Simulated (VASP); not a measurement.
# Te (P3_121) in VASP: notebook, part 2 of 2

VASP 6.6.1. The steps go on from the part before.

## Step 3: Single point, PBEsol

This run uses another cell than the first one, of 34.94 Å³/atom.

INCAR

```
SYSTEM = Te
PREC = Accurate
ENCUT = 500
EDIFF = 1E-6
ISMEAR = -1
SIGMA = 0.02
LREAL = .False.
LASPH = .True.
NELM = 120
ALGO = Normal
ISIF = 2
LWAVE = .False.
LCHARG = .False.
GGA = PS
NBANDS = 16
GGA_COMPAT = .False.
```

KPOINTS

```
Automatic mesh
0
Gamma
  11 11 8
  0 0 0
```

POSCAR

```
Te
1.0
    4.4981018781      0.0000000000      0.0000000000
   -2.2490509390      3.8954704953      0.0000000000
    0.0000000000      0.0000000000      5.9826572801
Te
3
Direct
    0.7310000000      0.7310000000      0.0000000000
    0.0000000000      0.2690000000      0.6666666667
    0.2690000000      0.0000000000      0.3333333333
```

Potentials or basis: VASP PAW PBE potentials, release 64 (Te).

Launch:

```
> cat potpaw_PBE.64/Te/POTCAR > POTCAR
> mpirun -np 1 vasp_std > vasp.out
```

OUTCAR:

```text
SYSTEM = Te
   PREC = Accurate
   ENCUT = 500
   EDIFF = 1E-6
   ISMEAR = -1
   LREAL = .False.
   LASPH = .True.
   NELM = 120
   ISIF = 2
   GGA = PS

 ion  position               nearest neighbor table
   1  0.731  0.731  0.000-   3 2.89   2 2.89   3 3.50   2 3.50   2 3.50   3 3.50
   2  0.000  0.269  0.667-   1 2.89   3 2.89   1 3.50   1 3.50   3 3.50   3 3.50
   3  0.269  0.000  0.333-   1 2.89   2 2.89   1 3.50   1 3.50   2 3.50   2 3.50

  LATTYP: Found a hexagonal cell.
 ALAT       =     4.4981018781
 C/A-ratio  =     1.3300404131

  Lattice vectors:

 A1 = (   4.4981018781,   0.0000000000,   0.0000000000)
 A2 = (  -2.2490509390,   3.8954704953,   0.0000000000)
 A3 = (   0.0000000000,   0.0000000000,   5.9826572801)

Analysis of symmetry for initial positions (statically):
=====================================================================
 Subroutine PRICEL returns:
 Original cell was already a primitive cell.

 Routine SETGRP: Setting up the symmetry group for a
 hexagonal supercell.

 Subroutine GETGRP returns: Found  6 space group operations
 (whereof  2 operations were pure point group operations)
 out of a pool of 24 trial point group operations.

The static configuration has the point symmetry C_2 .
 The point group associated with its full space group is D_3 .

Analysis of symmetry for dynamics (positions and initial velocities):
=====================================================================
 Subroutine PRICEL returns:
 Original cell was already a primitive cell.

 Routine SETGRP: Setting up the symmetry group for a
 hexagonal supercell.

 Subroutine GETGRP returns: Found  6 space group operations
 (whereof  2 operations were pure point group operations)
 out of a pool of 24 trial point group operations.

The dynamic configuration has the point symmetry C_2 .
 The point group associated with its full space group is D_3 .

 Subroutine INISYM returns: Found  6 space group operations
[... 113 lines left out ...]
   EFERMI =   0.00;   METHOD = LEGACY
   ISMEAR =    -1;   SIGMA  =   0.02  broadening in eV -4-tet -1-fermi 0-gaus
   EFERMI_NEDOS =   21; number of points for ismear=-14 and -15
   IALGO  =     38    algorithm
   IMIX   =      4    mixing-type and parameters
     AMIX     =   0.40;   BMIX     =  1.00
     AMIX_MAG =   1.60;   BMIX_MAG =  1.00
  volume/ion in A,a.u.               =      34.94       235.81
  Fermi-wavevector in a.u.,A,eV,Ry     =   0.909923  1.719505 11.265073  0.827960
  Thomas-Fermi vector in A             =   2.034024
   LORBIT       =      0    0 simple, 1 ext, 2 COOP (PROOUT), +10 PAW based schemes
   GGA     = PS    functional components
   LHFCALC =     F    Hartree Fock is set to
   AEXX    =    0.0000 exact exchange contribution
   IVDW    =     0    specifies the selected vdW correction
   LEPSILON=     F    determine dielectric tensor
   LRPA    =     F    only Hartree local field effects (RPA)
 non-spin polarized calculation
  energy-cutoff  :      500.00
  volume of cell :      104.83
 maximum number of plane-waves:      2680
 NGX is ok and might be reduce to    36

 number of electron      17.9999999 magnetization

 Free energy of the ion-electron system (eV)
  ---------------------------------------------------
  ext. energy  EPLUGINS =         0.00000000
  ---------------------------------------------------
  free energy    TOTEN  =       -10.51809132 eV

  energy without entropy =      -10.51809111  energy(sigma->0) =      -10.51809122

 E-fermi :   5.6414     XC(G=0):  -9.1038

 val. band max:        5.4374286928   @ k =   0.3636   0.2727   0.5000
 cond. band min:       5.8468603148   @ k =   0.3636   0.2727   0.5000
 fundamental gap:      0.4094316220
 Fermi energy:         5.6413742956

 k-point     1 :       0.0000    0.0000    0.0000
  band No.  band energies     occupation
      1      -7.9664      2.00000
      2      -4.8029      2.00000
      3      -4.8029      2.00000
      4       2.4973      2.00000
      5       2.7447      2.00000
      6       2.7447      2.00000
[... 433 lines left out ...]
      3      -4.6528      2.00000
      4       0.9859      2.00000
      5       1.4293      2.00000
      6       2.1174      2.00000
[... 8 lines left out ...]
     15      12.5157      0.00000
     16      12.6989      0.00000

 [... further k-points ...]
[... 5 lines left out ...]
  --------------------------------------------------------------------------------------
  -------------------------------------------------------------------------------------
  Total       -1.3733248     -1.3733248     -1.5602069     -0.0000000      0.0000000      0.0000000
  in kB      -20.9894241    -20.9894241    -23.8456651     -0.0000000      0.0000000      0.0000000
  external PRESSURE =     -21.9415045 kB  Pullay stress =       0.0000000 kB

 VOLUME and BASIS-vectors are now :
 -----------------------------------------------------------------------------
  energy-cutoff  :      500.00
  volume of cell :      104.83
      direct lattice vectors                 reciprocal lattice vectors
     4.498101878  0.000000000  0.000000000     0.222315996  0.128354200  0.000000000
    -2.249050939  3.895470495  0.000000000     0.000000000  0.256708400  0.000000000
     0.000000000  0.000000000  5.982657280     0.000000000  0.000000000  0.167149805

 POSITION                                       TOTAL-FORCE (eV/Angst)
 -----------------------------------------------------------------------------------
      1.64406      2.84759      0.00000         0.011702      0.020269      0.000000
     -0.60499      1.04788      3.98844         0.011702     -0.020269      0.000000
      1.20999      0.00000      1.99422        -0.023404      0.000000     -0.000000
 -----------------------------------------------------------------------------------
    total drift:                                0.000000     -0.000000      0.000000

  FREE ENERGIE OF THE ION-ELECTRON SYSTEM (eV)
  ---------------------------------------------------
  free  energy   TOTEN  =       -10.5180913231 eV

  energy  without entropy=      -10.5180911131  energy(sigma->0) =      -10.51809122
```

Run time: 2.4 min. Hardware: 1 thread of Intel Xeon 8481C, shared host; peak memory 0.31 GiB.

Results:

- Free energy: -10.5181 eV
- Pressure: -2.2 GPa
- Largest force: 0.023 eV/Å
- Band gap on the k mesh: 0.41 eV

Forces in eV/Å, atoms in the order of the input:
```
Te   0.012  0.020  0.000
Te   0.012 -0.020  0.000
Te  -0.023  0.000  0.000
```

Caveat: the PAW data sets were made with another functional, which shifts forces and pressure a little; spin-orbit coupling is left out, which moves the levels of the heavy elements. PBEsol gaps usually lie below the measured ones, often by a third to a half.
